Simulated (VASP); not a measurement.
Runs of VASP 6.6.1 on B. The structure is that of space group P6_3/mmc (No. 194), or close to it. The cells are those of the table. This isn't the form of B at room conditions, which is rhombohedral.

```csv
task,cell,k mesh,cutoff (eV),gap on the mesh (eV),pressure (GPa)
single point,"a = 2.983, b = 2.983, c = 4.144 Å, angles 90.0, 90.0, 120.0°, 4 atoms",12 × 12 × 4,520,none,(a)
single point,"a = 2.610, b = 2.610, c = 7.479 Å, angles 90.0, 90.0, 120.0°, 4 atoms",6 × 6 × 4,520,none,50.0
single point,"a = 2.990, b = 2.990, c = 4.085 Å, angles 90.0, 90.0, 120.0°, 4 atoms",18 × 18 × 10,520,none,0.0
relaxation of cell and atoms,"relaxed from a = 2.610, b = 2.610, c = 7.479 Å, angles 90.0, 90.0, 120.0°, 4 atoms",12 × 12 × 4,600,none,0.0
```

Alike in all rows: level r2SCAN; potentials or basis VASP PAW PBE potentials, release 64 (B); no spin polarisation; smearing gaussian 0.1 eV.

Problem. Estimate the missing entries.

Solution. (a) 0.4.

Caveats: some runs use coarse meshes; the PAW data sets were made with another functional, which shifts forces and pressure a little.

A gap of «none» marks levels without a gap at the run's occupations.

Wall-clock times with 4 atoms in the input: r2SCAN single point (3 runs), 53 s to 3.9 min each; r2SCAN cell relaxation, 29 min. They ran on one MPI rank of AMD EPYC 9R14 (Zen 4). Launch command: `mpirun -np 1 vasp_std > vasp.out`. This isn't a like-for-like benchmark. The hosts were shared, so the times are rough.
